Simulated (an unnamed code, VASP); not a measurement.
MnO: VASP beside the unnamed code

```
Mn O
1.0
     0.02222    2.23311    2.23311
     2.23311    0.02222    2.23311
     2.23311    2.23311    0.02222
Mn O
1 1
Direct
  0.00000 0.00000 0.00000
  0.50000 0.50000 0.50000
```

Change from the starting cell: equal xy, yz and zx shear strains of +1 %, crystal datasets.

Alike in both runs: task electric field gradients; functional PBE; k mesh 16 × 16 × 16; occupations fermi-dirac, width 0.05 eV; collinear spin.

|  | VASP | unnamed code |
| --- | --- | --- |
| version | VASP 6.6.1 | unnamed code |
| potentials or method | VASP PAW PBE potentials, release 64 (Mn_pv, O), cutoff 520 eV | all-electron PAW with datasets made for the crystal, scalar-relativistic |

|  | VASP | unnamed code | unnamed code less VASP |
| --- | --- | --- | --- |
| pressure (GPa) | 0.1 | -0.1 | -0.20 |
| traceless stress, the component that is largest in VASP (GPa) | -0.65 | -0.65 | 0.000 |
| net moment per atom (μB) | 2.38 | 2.38 | 0.000 |
| size of the moment on the site where the two differ most (μB) | 4.33 | 4.05 | -0.277 |
| size of Vzz on the site where it differs most (V/Å²) | 1.5 | 1.7 | +0.17 |

Site moments also hang on the region over which each program counts them. The unnamed code ran all-electron here, and VASP with PAW potentials.

How long it took:

|  | VASP | unnamed code |
| --- | --- | --- |
| wall time | not given | 100 s |
| run on | 1 core | 1 thread |
| processor | Intel Xeon Platinum 8259CL (Skylake/Cascade Lake) | Intel Xeon Platinum 8488C (Sapphire Rapids) |
| launch command | `mpirun -np 1 vasp_std > vasp.out` | `dft run input.yaml --threads 1 --pin off --max-ram 3072MiB --backend cpu --events-out ev --progress --plain --runs-dir out` |

Each time is that of a single run on a host shared with other jobs, which can slow it. A run may also have computed things that aren't shown. The unnamed code was a development build. These times show the scale of the cost.
